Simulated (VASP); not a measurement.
# SnGe2 (P-3m1) in VASP: further runs, part 2 of 2

VASP 6.6.1. The steps go on from the part before.

### Step 4. Single point, PBE

This run uses another cell than the first one, of 28.10 Å³/atom.

Contents of INCAR:

```
PREC = Accurate
ENCUT = 520
EDIFF = 1E-7
ISMEAR = -1
SIGMA = 0.02
LREAL = F
LASPH = T
NELM = 60
ALGO = Normal
ISIF = 2
LWAVE = F
LCHARG = T
GGA = PE
LELF = T
LVHAR = T
NBANDS = 51
```

Contents of KPOINTS:

```
Automatic mesh
0
Gamma
  6 6 2
```

Contents of POSCAR:

```
SnGe2
1.0
    4.2982237539      0.0000000000      0.0000000000
   -2.1491118770      3.7223709621      0.0000000000
    0.0000000000      0.0000000000     10.5369233722
Ge Sn
4 2
Direct
    0.0000000000      0.0000000000      0.8820545252
    0.6666666667      0.3333333333      0.5350820870
    0.3333333333      0.6666666667      0.4649179130
    0.0000000000      0.0000000000      0.1179454748
    0.3333333333      0.6666666667      0.2086912127
    0.6666666667      0.3333333333      0.7913087873
```

On the command line:

```bash
cat potpaw_PBE.64/Ge_d/POTCAR potpaw_PBE.64/Sn_d/POTCAR > POTCAR
mpirun -np 1 vasp_std > vasp.out
```

Wall time 71 s (1 thread of AMD EPYC 9R45 (Zen 5), shared host); peak memory 0.28 GiB.

It converged, with:

- Free energy: -25.4419 eV
- Pressure: 0.0 GPa
- Largest force: 0.005 eV/Å
- Band gap on the k mesh: zero (bands 42 and 43 overlap by 0.34 eV)

Forces on the atoms (eV/Å):
```
Ge   0.000  0.000  0.000
Ge   0.000  0.000  0.005
Ge   0.000  0.000 -0.005
Ge   0.000  0.000  0.000
Sn   0.000  0.000  0.001
Sn   0.000  0.000 -0.001
```

Levels at points of the mesh, in eV from the Fermi level:
```
           k point  band 40  band 41  band 42  band 43  band 44  band 45
(0.00, 0.00, 0.00)    -0.79     0.12     0.29     0.29     0.31     0.50
(0.50, 0.00, 0.00)    -2.43    -1.74    -1.30     0.81     0.93     1.31
(0.00, 0.00, 0.50)    -0.55    -0.44     0.04     0.04     0.51     1.26
(0.50, 0.00, 0.50)    -2.16    -1.09    -1.00    -0.05     1.11     1.30
```

Caveat: semilocal functionals underestimate gaps, so a narrow gap can read as zero; spin-orbit coupling is left out, which moves the levels of the heavy elements.

### Step 5. Single point, PBE (28.94 Å³/atom)

This run uses another cell than the first one, of 28.94 Å³/atom.

Contents of INCAR:

```
SYSTEM = SnGe2
PREC = Accurate
ENCUT = 520
EDIFF = 1E-6
ISMEAR = -1
SIGMA = 0.02
LREAL = .FALSE.
LASPH = .TRUE.
NELM = 60
ALGO = Normal
ISIF = 2
LWAVE = .FALSE.
LCHARG = .FALSE.
GGA = PE
NBANDS = 51
```

Contents of KPOINTS:

```
regular mesh
0
G
  6 6 2
  0 0 0
```

Edit POSCAR of step 4 so:

```diff
@@ -2,5 +2,5 @@
 1.0
-    4.2982237539      0.0000000000      0.0000000000
-   -2.1491118770      3.7223709621      0.0000000000
-    0.0000000000      0.0000000000     10.5369233722
+    4.3407831926      0.0000000000      0.0000000000
+   -2.1703915963      3.7592285171      0.0000000000
+    0.0000000000      0.0000000000     10.6412561315
 Ge Sn
```

On the command line:

```bash
cat potpaw_PBE.64/Ge_d/POTCAR potpaw_PBE.64/Sn_d/POTCAR > POTCAR
mpirun -np 1 vasp_std > vasp.out
```

Run time: 64 s. Hardware: 1 thread of AMD EPYC 9R45 (Zen 5), shared host; peak memory 0.29 GiB.

Results (log left out):

```yaml
Free_energy: -25.4208 eV
Pressure: -1.4 GPa
Largest_force: 0.031 eV/Å
Band_gap_on_the_k_mesh: zero (bands 42 and 43 overlap by 0.29 eV)
```

Forces in eV/Å, atoms in the order of the input:
```
Ge   0.000  0.000  0.004
Ge   0.000  0.000  0.031
Ge   0.000  0.000 -0.031
Ge   0.000  0.000 -0.004
Sn   0.000  0.000 -0.020
Sn   0.000  0.000  0.020
```

Levels at points of the mesh, in eV from the Fermi level:
```
           k point  band 40  band 41  band 42  band 43  band 44  band 45
(0.00, 0.00, 0.00)    -0.73     0.14     0.21     0.31     0.31     0.47
(0.50, 0.00, 0.00)    -2.32    -1.65    -1.22     0.84     0.98     1.32
(0.00, 0.00, 0.50)    -0.49    -0.46     0.07     0.07     0.46     1.18
(0.50, 0.00, 0.50)    -2.05    -1.02    -0.94    -0.08     1.14     1.34
```

Caveat: semilocal functionals underestimate gaps, so a narrow gap can read as zero; spin-orbit coupling is left out, which moves the levels of the heavy elements.

### Step 6. Single point, PBE (29.78 Å³/atom)

This run uses another cell than the first one, of 29.78 Å³/atom.

Contents of INCAR:

```
SYSTEM = SnGe2
PREC = Accurate
ENCUT = 520
EDIFF = 1E-6
ISMEAR = -1
SIGMA = 0.02
LREAL = .False.
LASPH = .True.
NELM = 80
ALGO = Normal
ISIF = 2
LWAVE = .False.
LCHARG = .False.
GGA = PE
NBANDS = 51
```

Contents of KPOINTS:

```
regular mesh
0
Gamma
  6 6 2
  0 0 0
```

Edit POSCAR of step 5 so:

```diff
@@ -2,5 +2,5 @@
 1.0
-    4.3407831926      0.0000000000      0.0000000000
-   -2.1703915963      3.7592285171      0.0000000000
-    0.0000000000      0.0000000000     10.6412561315
+    4.3825240531      0.0000000000      0.0000000000
+   -2.1912620266      3.7953771627      0.0000000000
+    0.0000000000      0.0000000000     10.7435821792
 Ge Sn
```

Potentials or basis: VASP PAW PBE potentials, release 64 (Ge_d, Sn_d).

On the command line:

```bash
cat potpaw_PBE.64/Ge_d/POTCAR potpaw_PBE.64/Sn_d/POTCAR > POTCAR
mpirun -np 1 vasp_std > vasp.out
```

It took 76 s on 1 thread of AMD EPYC 9R45 (Zen 5), shared host; peak memory 0.33 GiB.

Results (log left out):

| Property | Result |
| --- | --- |
| Free energy | -25.3605 eV |
| Pressure | -2.5 GPa |
| Largest force | 0.053 eV/Å |
| Band gap on the k mesh | zero (bands 42 and 43 overlap by 0.27 eV) |

Forces on the atoms (eV/Å):
```
Ge   0.000  0.000  0.003
Ge   0.000  0.000  0.053
Ge   0.000  0.000 -0.053
Ge   0.000  0.000 -0.003
Sn   0.000  0.000 -0.042
Sn   0.000  0.000  0.042
```

Levels at points of the mesh, in eV from the Fermi level:
```csv
k point,band 38,band 39,band 40,band 41,band 42,band 43,band 44,band 45,band 46,band 47
"(0.00, 0.00, 0.00)",-0.95,-0.69,-0.69,0.11,0.14,0.32,0.32,0.42,2.50,2.50
"(0.50, 0.00, 0.00)",-2.32,-2.30,-2.23,-1.58,-1.16,0.86,1.01,1.31,1.67,3.44
"(0.00, 0.00, 0.50)",-1.04,-0.48,-0.46,-0.46,0.09,0.09,0.40,1.10,2.90,2.90
"(0.50, 0.00, 0.50)",-2.75,-2.15,-1.96,-0.97,-0.88,-0.13,1.16,1.36,2.50,2.57
```

Caveat: semilocal functionals underestimate gaps, so a narrow gap can read as zero; spin-orbit coupling is left out, which moves the levels of the heavy elements.

### Step 7. Single point, r2SCAN (25.28 Å³/atom)

This run uses another cell than the first one, of 25.28 Å³/atom.

Contents of POSCAR:

```
SnGe2
1.0
    4.1551078834      0.0000000000      0.0000000000
   -2.0775539417      3.5984289825      0.0000000000
    0.0000000000      0.0000000000     10.1462800416
Ge Sn
4 2
Direct
    0.0000000000      0.0000000000      0.8818589599
    0.6666666667      0.3333333333      0.5355174598
    0.3333333333      0.6666666667      0.4644825402
    0.0000000000      0.0000000000      0.1181410401
    0.3333333333      0.6666666667      0.2080188590
    0.6666666667      0.3333333333      0.7919811410
```

Contents of INCAR.step1:

```
ALGO = Normal ; EDIFF = 1E-4
ENCUT = 520 ; GGA = PE
ISMEAR = -1 ; LASPH = T
LCHARG = F ; LREAL = F
LWAVE = T ; NBANDS = 51
NELM = 100 ; PREC = Accurate
SIGMA = 0.02
```

Contents of INCAR.step2:

```
ALGO = Normal ; EDIFF = 1E-6
ENCUT = 520 ; ISIF = 2
ISMEAR = -1 ; ISTART = 1
LASPH = T ; LCHARG = T
LELF = T ; LMIXTAU = T
LREAL = F ; LVHAR = T
LWAVE = F ; METAGGA = R2SCAN
NBANDS = 51 ; NELM = 100
PREC = Accurate ; SIGMA = 0.02
```

Contents of KPOINTS:

```
k-points
0
Gamma
  6 6 2
```

On the command line:

```bash
cat potpaw_PBE.64/Ge_d/POTCAR potpaw_PBE.64/Sn_d/POTCAR > POTCAR
cp INCAR.step1 INCAR
mpirun -np 1 vasp_std > vasp.out
cp INCAR.step2 INCAR
mpirun -np 1 vasp_std > vasp.out
```

It took 4.7 min on 1 thread of AMD EPYC 9R45 (Zen 5), shared host; peak memory 0.31 GiB.

The run converged. Its results:

```yaml
Free_energy: -104.4834 eV
Pressure: 4.2 GPa
Largest_force: 0.082 eV/Å
Band_gap_on_the_k_mesh: zero (bands 42 and 43 overlap by 0.30 eV)
```

Forces in eV/Å, atoms in the order of the input:
```
Ge   0.000  0.000  0.001
Ge   0.000  0.000 -0.082
Ge   0.000  0.000  0.082
Ge   0.000  0.000 -0.001
Sn   0.000  0.000  0.066
Sn   0.000  0.000 -0.066
```

Levels at points of the mesh, in eV from the Fermi level:
| k point | band 39 | band 40 | band 41 | band 42 | band 43 | band 44 | band 45 | band 46 |
| --- | --- | --- | --- | --- | --- | --- | --- | --- |
| (0.00, 0.00, 0.00) | -1.23 | -0.69 | -0.07 | 0.09 | 0.09 | 0.78 | 0.99 | 2.43 |
| (0.50, 0.00, 0.00) | -3.10 | -3.07 | -2.34 | -1.82 | 0.69 | 0.82 | 1.40 | 2.09 |
| (0.00, 0.00, 0.50) | -0.93 | -0.93 | -0.28 | -0.22 | -0.22 | 0.83 | 1.73 | 2.92 |
| (0.50, 0.00, 0.50) | -3.06 | -2.85 | -1.54 | -1.45 | 0.19 | 1.10 | 1.20 | 2.68 |

Caveat: the cell stands under pressure; semilocal functionals underestimate gaps, so a narrow gap can read as zero; the PAW data sets were made with another functional, which shifts forces and pressure a little; spin-orbit coupling is left out, which moves the levels of the heavy elements.

### Step 8. Summary

| level | cell | gap on the mesh (eV) | pressure (GPa) | largest force (eV/Å) |
| --- | --- | --- | --- | --- |
| PBE | a = 4.210, b = 4.210, c = 10.322 Å, angles 90.0, 90.0, 120.0°, 6 atoms, atomic positions A | none | 3.4 | 0.05 |
| PBE | a = 4.255, b = 4.255, c = 10.430 Å, angles 90.0, 90.0, 120.0°, 6 atoms, atomic positions A | none | 1.5 | 0.02 |
| PBE | a = 4.298, b = 4.298, c = 10.537 Å, angles 90.0, 90.0, 120.0°, 6 atoms, atomic positions A | none | 0.0 | 0.01 |
| PBE | a = 4.341, b = 4.341, c = 10.641 Å, angles 90.0, 90.0, 120.0°, 6 atoms, atomic positions A | none | -1.4 | 0.03 |
| PBE | a = 4.383, b = 4.383, c = 10.744 Å, angles 90.0, 90.0, 120.0°, 6 atoms, atomic positions A | none | -2.5 | 0.05 |
| r2SCAN | a = 4.155, b = 4.155, c = 10.146 Å, angles 90.0, 90.0, 120.0°, 6 atoms, atomic positions B | none | 4.2 | 0.08 |

Alike in all rows: task single point; potentials or basis VASP PAW PBE potentials, release 64 (Ge_d, Sn_d); no spin polarisation; k mesh 6 × 6 × 2; cutoff (eV) 520; smearing fermi-dirac 0.02 eV.

Caveats: semilocal functionals underestimate gaps, so a narrow gap can read as zero; spin-orbit coupling is left out, which moves the levels of the heavy elements; the cell stands under pressure (at least some runs); the PAW data sets were made with another functional, which shifts forces and pressure a little (at least some runs).

Absolute energies hang on the potentials; compare differences alone.
